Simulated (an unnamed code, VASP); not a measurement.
**One calculation of Mo3P4, two programs**

```
CELL_PARAMETERS angstrom
5.23975 0.00000 0.00000
0.00000 5.23975 0.00000
0.00000 0.00000 5.23975
ATOMIC_POSITIONS crystal
Mo 0.00000 0.00000 0.50000
Mo 0.50000 0.00000 0.00000
Mo 0.00000 0.50000 0.00000
P 0.72378 0.27622 0.27622
P 0.27622 0.72378 0.27622
P 0.27622 0.27622 0.72378
P 0.72378 0.72378 0.72378
```

Change from the starting cell: species swapped into the Si3As4 type (P-43m, No. 215).

Alike in both runs: task relaxation of cell and atoms; functional PBE; k mesh 4 × 4 × 4; occupations gaussian, width 0.1 eV; no spin polarisation.

|  | VASP | unnamed code |
| --- | --- | --- |
| version | VASP 6.6.1 | unnamed code |
| potentials or method | VASP PAW PBE potentials, release 64 (Mo_sv, P), cutoff 600 eV | scalar-relativistic, plane waves, PAW |
| valence electrons in the cell | 62 | 62 |

VASP gave:

| Quantity | Value |
| --- | --- |
| gap on the k mesh at the Fermi level, each at its own relaxed structure (eV) | none |
| relaxed volume (Å³/atom) | 17.26 |
| relaxed length of the cell vector where the two differ most in proportion (Å) | 4.944 |

**Question.** Which values does the unnamed code return?

**Answer.** gap on the k mesh at the Fermi level, each at its own relaxed structure (eV): none; relaxed volume (Å³/atom): 17.25; relaxed length of the cell vector where the two differ most in proportion (Å): 4.943.

A gap of «none» marks a metal or a gap that the smearing closes.

Noted on VASP's run: the volume moved by over 15 %.

Cost of the runs:

- unnamed code: 27 s of wall time on 1 thread of an Intel Xeon Platinum 8375C (Ice Lake), started by `dft run input.yaml --threads 1 --pin off --max-ram 2048MiB --backend cpu --events-out ev --progress --plain --runs-dir out`.

Each time is that of a single run on a shared host, so it is rough. The unnamed code's time covers its whole relaxation, of 7 steps. The unnamed code was a development build.
